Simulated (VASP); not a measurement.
Wanted: the native input for a VASP 6.6.1 run.

```
Task                   : single point
Functional             : LDA
Potentials or basis    : VASP PAW LDA potentials, release 64 (W_sv)
Cutoff                 : 500 eV
k mesh                 : 14 × 14 × 14
Occupations            : fermi-dirac, width 0.05 eV
Spin                   : no spin polarisation
Dipole correction      : no
Further INCAR settings : ALGO = Normal; EDIFF = 1e-06; NBANDS = 13
```

The structure of W lies in POSCAR:

```
W
1.0
    0.0000000000      2.0300000000      2.0909000000
    2.0300000000      0.0000000000      2.0909000000
    2.0300000000      2.0300000000      0.0000000000
W
1
Direct
    0.0000000000      0.0000000000      0.0000000000
```

This cell differs from its parent crystal: zz strain of +3 %.

These files were run (other wordings do the same):

INCAR

```
SYSTEM = W
  PREC = Accurate
  ENCUT = 500
  EDIFF = 1E-6
  ISMEAR = -1
  SIGMA = 0.05
  LREAL = .FALSE.
  LASPH = .TRUE.
  NELM = 120
  ALGO = Normal
  ISIF = 2
  LWAVE = .FALSE.
  LCHARG = .FALSE.
  NBANDS = 13
  GGA_COMPAT = .FALSE.
```

KPOINTS

```
Automatic mesh
0
G
  14 14 14
  0 0 0
```

Potentials or basis: VASP PAW LDA potentials, release 64 (W_sv).

The run is started by

```sh
$ cat potpaw_LDA.64/W_sv/POTCAR > POTCAR
$ mpirun -np 1 vasp_std > vasp.out
```

Results of the run:

| Property | Result |
| --- | --- |
| Pressure | -23.1 GPa |
| Band gap on the k mesh | zero (bands 7 and 8 overlap by 3.53 eV) |

Caveat: the cell differs from its parent crystal (zz strain of +3 %); the stress differs along the axes, from -26 to -18 GPa; spin-orbit coupling is left out, which moves the levels of the heavy elements.

It took 32 s on 1 thread of Intel(R) Xeon(R) Processor (Emerald Rapids), on a shared host, peak memory 0.17 GiB.
